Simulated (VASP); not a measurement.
# CO2 (Cmce) in VASP: relaxation of cell and atoms with PBE+D4

Aim: the relaxation of cell and atoms of CO2 with PBE+D4.

Everything below comes from runs of VASP 6.6.1. Logs are shortened: lines on timing, memory, paths and dates and some standing lists are left out, and cuts for length are marked.

## Step 1: The cell of the first run

The structure is orthorhombic, space group Cmce (No. 64). Conventional cell: a = 5.591 Å, b = 5.027 Å, c = 6.743 Å, α = 90.00°, β = 90.00°, γ = 90.00°. Within 1.6 Å of C (site symmetry 2/m) lie 2 O at 1.17 Å. O (site symmetry m) has 1 C at 1.17 Å within 1.6 Å.

## Step 2: Relaxation of cell and atoms, PBE+D4

INCAR reads:

```
SYSTEM = CO2
  ALGO = Normal
  EDIFF = 1E-6
  EDIFFG = -0.005
  ENCUT = 600
  GGA = PE
  IBRION = 2
  ISIF = 3
  ISMEAR = -1
  IVDW = 13
  LASPH = .TRUE.
  LCHARG = .FALSE.
  LREAL = .FALSE.
  LWAVE = .FALSE.
  NELM = 100
  NSW = 80
  PREC = Accurate
  SIGMA = 0.02
```

KPOINTS reads:

```
k-points
0
G
  6 6 4
  0 0 0
```

POSCAR reads:

```
CO2
1.0
    2.7955698711     -2.5133410016      0.0000000000
    2.7955698711      2.5133410016      0.0000000000
    0.0000000000      0.0000000000      6.7430433347
C O
2 4
Direct
    0.0000000000      0.0000000000      0.0000000000
    0.5000000000      0.5000000000      0.5000000000
    0.8132776262      0.1867223738      0.8966186600
    0.1867223738      0.8132776262      0.1033813400
    0.6867223738      0.3132776262      0.3966186600
    0.3132776262      0.6867223738      0.6033813400
```

Potentials or basis: VASP PAW PBE potentials, release 64 (C, O).

Launch:

```
$ cat potpaw_PBE.64/C/POTCAR potpaw_PBE.64/O/POTCAR > POTCAR
$ mpirun -np 1 vasp_std > vasp.out
```

OUTCAR:

```text
SYSTEM = CO2
   EDIFF = 1E-6
   EDIFFG = -0.005
   ENCUT = 600
   GGA = PE
   IBRION = 2
   ISIF = 3
   ISMEAR = -1
   IVDW = 13
   LASPH = .TRUE.
   LREAL = .FALSE.
   NELM = 100
   NSW = 80
   PREC = Accurate

 ion  position               nearest neighbor table
   1  0.000  0.000  0.000-   3 1.17   4 1.17
   2  0.500  0.500  0.500-   5 1.17   6 1.17
   3  0.813  0.187  0.897-   1 1.17
   4  0.187  0.813  0.103-   1 1.17
   5  0.687  0.313  0.397-   2 1.17
   6  0.313  0.687  0.603-   2 1.17

  LATTYP: Found a base centered orthorhombic cell.
 ALAT       =     5.0266820032
 B/A-ratio  =     1.1122923110
 C/A-ratio  =     1.3414501515

  Lattice vectors:

 A1 = (  -2.7955698711,  -2.5133410016,   0.0000000000)
 A2 = (   2.7955698711,  -2.5133410016,   0.0000000000)
 A3 = (   0.0000000000,   0.0000000000,   6.7430433347)

Analysis of symmetry for initial positions (statically):
=====================================================================
 Subroutine PRICEL returns:
 Original cell was already a primitive cell.

 Routine SETGRP: Setting up the symmetry group for a
 base centered orthorhombic supercell.

 Subroutine GETGRP returns: Found  8 space group operations
 (whereof  4 operations were pure point group operations)
 out of a pool of  8 trial point group operations.

The static configuration has the point symmetry C_2h.
 The point group associated with its full space group is D_2h.

Analysis of symmetry for dynamics (positions and initial velocities):
=====================================================================
 Subroutine PRICEL returns:
 Original cell was already a primitive cell.

 Routine SETGRP: Setting up the symmetry group for a
 base centered orthorhombic supercell.

 Subroutine GETGRP returns: Found  8 space group operations
 (whereof  4 operations were pure point group operations)
 out of a pool of  8 trial point group operations.

The dynamic configuration has the point symmetry C_2h.
 The point group associated with its full space group is D_2h.

 Subroutine INISYM returns: Found  8 space group operations
 (whereof  4 operations are pure point group operations),
 and found     1 'primitive' translations

----------------------------------------------------------------------------------------

                                     Primitive cell

  volume of cell :      94.7562

  direct lattice vectors                    reciprocal lattice vectors
     2.795569871 -2.513341002  0.000000000     0.178854410 -0.198938385  0.000000000
     2.795569871  2.513341002  0.000000000     0.178854410  0.198938385  0.000000000
     0.000000000  0.000000000  6.743043335     0.000000000  0.000000000  0.148300990

  length of vectors
     3.759267734  3.759267734  6.743043335     0.267517067  0.267517067  0.148300990

  position of ions in fractional coordinates (direct lattice)
     0.000000000  0.000000000  0.000000000
     0.500000000  0.500000000  0.500000000
     0.813277626  0.186722374  0.896618660
     0.186722374  0.813277626  0.103381340
     0.686722374  0.313277626  0.396618660
     0.313277626  0.686722374  0.603381340

  ion indices of the primitive-cell ions
   primitive index   ion index
                 1           1
                 2           2
                 3           3
                 4           4
                 5           5
                 6           6

----------------------------------------------------------------------------------------

 KPOINTS: k-points

Automatic generation of k-mesh.
 Grid dimensions read from file:
 generate k-points for:    6    6    4

 Generating k-lattice:

  Cartesian coordinates                     Fractional coordinates (reciprocal lattice)
     0.029809068 -0.033156398  0.000000000     0.166666667  0.000000000  0.000000000
     0.029809068  0.033156398  0.000000000     0.000000000  0.166666667  0.000000000
     0.000000000  0.000000000  0.037075247     0.000000000  0.000000000  0.250000000

  Length of vectors
     0.044586178  0.044586178  0.037075247

  Shift w.r.t. Gamma in fractional coordinates (k-lattice)
     0.000000000  0.000000000  0.000000000

 Subroutine IBZKPT returns following result:
 ===========================================

 Found     39 irreducible k-points:

 Following reciprocal coordinates:
            Coordinates               Weight
  0.000000  0.000000  0.000000      1.000000
  0.166667  0.000000  0.000000      4.000000
  0.333333  0.000000  0.000000      4.000000
  0.500000  0.000000  0.000000      2.000000
  0.166667  0.166667  0.000000      2.000000
  0.333333  0.166667  0.000000      4.000000
[... 16 lines left out ...]
  0.333333  0.333333  0.250000      4.000000
  0.500000  0.333333  0.250000      8.000000
 [... further k-points ...]
   k-points           NKPTS =     39   k-points in BZ     NKDIM =     39   number of bands    NBANDS=     20
   number of dos      NEDOS =    301   number of ions     NIONS =      6
   total plane-waves  NPLWV =  48600
   dimension x,y,z NGX =    30 NGY =   30 NGZ =   54
   dimension x,y,z NGXF=    60 NGYF=   60 NGZF=  108
   ions per type =               2   4
   NGX,Y,Z   is equivalent  to a cutoff of  13.27, 13.27, 13.31 a.u.
   NGXF,Y,Z  is equivalent  to a cutoff of  26.53, 26.53, 26.63 a.u.
 SYSTEM =  CO2
   PREC   = accura    normal or accurate (medium, high low for compatibility)
   ISTART =      0    job   : 0-new  1-cont  2-samecut
   ICHARG =      2    charge: 1-file 2-atom 10-const
   ISPIN  =      1    spin polarized calculation?
   LNONCOLLINEAR =      F non collinear calculations
   LSORBIT =      F    spin-orbit coupling
   LASPH  =      T    aspherical Exc in radial PAW
   ENCUT  =  600.0 eV  44.10 Ry    6.64 a.u.   7.51  7.51 13.47*2*pi/ulx,y,z
   NELM   =    100;   NELMIN=  2; NELMDL= -5     # of ELM steps
   EDIFF  = 0.1E-05   stopping-criterion for ELM
   LREAL  =      F    real-space projection
   EDIFFG = -.5E-02   stopping-criterion for IOM
   NSW    =     80    number of steps for IOM
   IBRION =      2    ionic relax: 0-MD 1-quasi-New 2-CG
   NFREE  =      1    steps in history (QN), initial steepest desc. (CG)
   ISIF   =      3    stress and relaxation
   ISYM   =      2    0-nonsym 1-usesym 2-fastsym
   POTIM  = 0.5000    time-step for ionic-motion
   TEBEG  =    0.0;   TEEND  =   0.0 temperature during run
   PSTRESS=    0.0 pullay stress
   NELECT =      32.0000    total number of electrons
   NUPDOWN=      -1.0000    fix difference up-down
   EMIN   =  10.00;   EMAX   =-10.00  energy-range for DOS
   EFERMI =   0.00;   METHOD = LEGACY
   ISMEAR =    -1;   SIGMA  =   0.02  broadening in eV -4-tet -1-fermi 0-gaus
   EFERMI_NEDOS =   21; number of points for ismear=-14 and -15
   IALGO  =     38    algorithm
   IMIX   =      4    mixing-type and parameters
     AMIX     =   0.40;   BMIX     =  1.00
     AMIX_MAG =   1.60;   BMIX_MAG =  1.00
  volume/ion in A,a.u.               =      15.79       106.57
  Fermi-wavevector in a.u.,A,eV,Ry     =   1.140046  2.154374 17.683548  1.299704
  Thomas-Fermi vector in A             =   2.276748
   LORBIT       =      0    0 simple, 1 ext, 2 COOP (PROOUT), +10 PAW based schemes
   GGA     = PE    functional components
   LHFCALC =     F    Hartree Fock is set to
   AEXX    =    0.0000 exact exchange contribution
   IVDW    =    13    specifies the selected vdW correction
   LEPSILON=     F    determine dielectric tensor
   LRPA    =     F    only Hartree local field effects (RPA)
 conjugate gradient relaxation of ions
 non-spin polarized calculation
  energy-cutoff  :      600.00
  volume of cell :       94.76
 maximum number of plane-waves:      3188
   NGX = 15   NGY = 15   NGZ = 27

--------------------------------------- Ionic step        1  -------------------------------------------

 number of electron      31.9999997 magnetization

 Free energy of the ion-electron system (eV)
  ---------------------------------------------------
  ext. energy  EPLUGINS =         0.00000000
  ---------------------------------------------------
  free energy    TOTEN  =       -46.08565690 eV

  energy without entropy =      -46.08565690  energy(sigma->0) =      -46.08565690

------------------------ aborting loop because EDIFF is reached ----------------------------------------

  DFT-D4 for vdW energy calculation

  Edisp (eV):   -0.41451

  FORCE on cell =-STRESS in cart. coord.  units (eV):
  Direction    XX          YY          ZZ          XY          YZ          ZX
  --------------------------------------------------------------------------------------
  -------------------------------------------------------------------------------------
  Total      -0.21277     1.56007     0.71300     0.00000    -0.00000     0.00000
  in kB      -3.59762    26.37832    12.05575     0.00000    -0.00000     0.00000
  external pressure =       11.61 kB  Pullay stress =        0.00 kB
[... 109 lines left out ...]
  FREE ENERGIE OF THE ION-ELECTRON SYSTEM (eV)
  ---------------------------------------------------
  free  energy   TOTEN  =       -46.5065014957 eV

  energy  without entropy=      -46.5065014957  energy(sigma->0) =      -46.50650150

[... ionic steps 4 to 29 ...]

--------------------------------------- Ionic step       30  -------------------------------------------

 number of electron      32.0000015 magnetization

------------------------ aborting loop because EDIFF is reached ----------------------------------------

  DFT-D4 for vdW energy calculation

  Edisp (eV):   -0.44632
[... 77 lines left out ...]
  energy  without entropy=      -46.5153761600  energy(sigma->0) =      -46.51537616

--------------------------------------- Ionic step       32  -------------------------------------------

 number of electron      32.0000015 magnetization

 Free energy of the ion-electron system (eV)
  ---------------------------------------------------
  ext. energy  EPLUGINS =         0.00000000
  ---------------------------------------------------
  free energy    TOTEN  =       -46.06918278 eV

  energy without entropy =      -46.06918278  energy(sigma->0) =      -46.06918278

 E-fermi :  -3.0526     XC(G=0):  -7.8477

 val. band max:       -3.5053229766   @ k =   0.5000   0.5000   0.0000
 cond. band min:       2.9904244911   @ k =   0.0000   0.0000   0.0000
 fundamental gap:      6.4957474676
 Fermi energy:        -3.0525841684

 k-point     1 :       0.0000    0.0000    0.0000
  band No.  band energies     occupation
      1     -24.1976      2.00000
      2     -24.0530      2.00000
      3     -23.0343      2.00000
      4     -22.9781      2.00000
      5      -8.7369      2.00000
      6      -8.7325      2.00000
[... 12 lines left out ...]
     19       4.1926      0.00000
[... 513 lines left out ...]
      4     -23.0644      2.00000
      5      -9.0494      2.00000
      6      -8.8604      2.00000
[... 12 lines left out ...]
     19       5.0357      0.00000
     20       5.1267      0.00000

 [... further k-points ...]

------------------------ aborting loop because EDIFF is reached ----------------------------------------

  DFT-D4 for vdW energy calculation

  Edisp (eV):   -0.44619

  FORCE on cell =-STRESS in cart. coord.  units (eV):
  Direction    XX          YY          ZZ          XY          YZ          ZX
  --------------------------------------------------------------------------------------
  -------------------------------------------------------------------------------------
  Total      -0.01596     0.00102    -0.00503     0.00000     0.00000     0.00000
  in kB      -0.28704     0.01831    -0.09050     0.00000     0.00000     0.00000
  external pressure =       -0.12 kB  Pullay stress =        0.00 kB
[... 21 lines left out ...]
  FREE ENERGIE OF THE ION-ELECTRON SYSTEM (eV)
  ---------------------------------------------------
  free  energy   TOTEN  =       -46.5153759980 eV

  energy  without entropy=      -46.5153759979  energy(sigma->0) =      -46.51537600

 reached required accuracy - stopping structural energy minimisation
```

It took 8 min on 1 thread of Intel Xeon 6975P-C (Granite Rapids), shared host; peak memory 0.25 GiB.

What came out:

* Free energy: -46.5154 eV
* Relaxed volume: 14.85 Å³/atom
* Relaxed cell: a = 3.690 Å, b = 3.690 Å, c = 6.582 Å, α = 90.00°, β = 90.00°, γ = 83.62°
* Space group after relaxing (to 0.1 Å): Cmce (No. 64)
* Energy gained by relaxing: 2.5 meV/atom
* Ionic steps: 32
* Pressure after relaxing: 0.0 GPa
* Largest force after relaxing: 0.004 eV/Å
* Band gap on the k mesh: 6.50 eV (least direct gap 6.93 eV)
* Dispersion energy per atom: -0.074 eV

Forces on the atoms (eV/Å):
```
C    0.000  0.000  0.000
C    0.000  0.000  0.000
O    0.000  0.004  0.001
O    0.000 -0.004 -0.001
O    0.000 -0.004  0.001
O    0.000  0.004 -0.001
```

The path:
| step | energy change (eV) | largest force (eV/Å) | pressure (GPa) | volume (Å³) |
| --- | --- | --- | --- | --- |
| 1 | 0.0000 | 0.6060 | 1.16 | 94.76 |
| 2 | 0.2370 | 3.2289 | -9.00 | 96.33 |
| 3 | -0.0063 | 0.0030 | -0.41 | 94.97 |
| 4 | -0.0064 | 0.0260 | -0.34 | 94.96 |
| 5 | -0.0063 | 0.0367 | -0.32 | 94.95 |
| 6 | -0.0073 | 0.0366 | -0.30 | 94.59 |
| 7 | -0.0097 | 0.0377 | -0.24 | 93.52 |
| 8 | -0.0134 | 0.0439 | -0.09 | 91.39 |
| 9 | -0.0140 | 0.0746 | 0.37 | 87.23 |
| 10 | -0.0149 | 0.0656 | 0.17 | 89.01 |
| 11 | -0.0039 | 0.7418 | -2.04 | 88.68 |
| 12 | -0.0150 | 0.0038 | 0.00 | 88.98 |
| 13 | -0.0150 | 0.0017 | -0.01 | 88.98 |
| 14 | -0.0150 | 0.0009 | 0.00 | 88.95 |
| 15 | -0.0151 | 0.0027 | 0.01 | 88.87 |
| 16 | -0.0151 | 0.0059 | 0.01 | 88.71 |
| 17 | -0.0149 | 0.1189 | 0.34 | 88.71 |
| 18 | -0.0151 | 0.0061 | 0.04 | 88.71 |
| 19 | -0.0151 | 0.0113 | 0.04 | 88.75 |
| 20 | -0.0152 | 0.0230 | 0.06 | 88.83 |
| 21 | -0.0152 | 0.0181 | 0.06 | 88.84 |
| 22 | -0.0152 | 0.0070 | 0.02 | 88.87 |
| 23 | -0.0152 | 0.0170 | -0.06 | 88.93 |
| 24 | -0.0152 | 0.0095 | -0.03 | 88.91 |
| 25 | -0.0152 | 0.0110 | -0.02 | 88.91 |
| 26 | -0.0152 | 0.0144 | -0.03 | 88.92 |
| 27 | -0.0152 | 0.0157 | -0.04 | 88.95 |
| 28 | -0.0152 | 0.0182 | -0.05 | 88.98 |
| 29 | -0.0152 | 0.0227 | -0.08 | 89.05 |
| 30 | -0.0152 | 0.0091 | -0.04 | 89.07 |
| 31 | -0.0152 | 0.0063 | 0.00 | 89.10 |
| 32 | -0.0152 | 0.0045 | -0.01 | 89.09 |

Final structure:
```cif
data_structure
_symmetry_space_group_name_H-M 'P 1'
_symmetry_Int_Tables_number 1
_cell_length_a 3.6904
_cell_length_b 3.6904
_cell_length_c 6.5822
_cell_angle_alpha 90.000
_cell_angle_beta 90.000
_cell_angle_gamma 83.623
_cell_volume 89.09
loop_
_atom_site_label
_atom_site_type_symbol
_atom_site_fract_x
_atom_site_fract_y
_atom_site_fract_z
_atom_site_occupancy
C1 C 0.00000 0.00000 0.00000 1
C2 C 0.50000 0.50000 0.50000 1
O1 O 0.80765 0.19235 0.89439 1
O2 O 0.19235 0.80765 0.10561 1
O3 O 0.69235 0.30765 0.39439 1
O4 O 0.30765 0.69235 0.60561 1
```

A k mesh can miss the band edges.
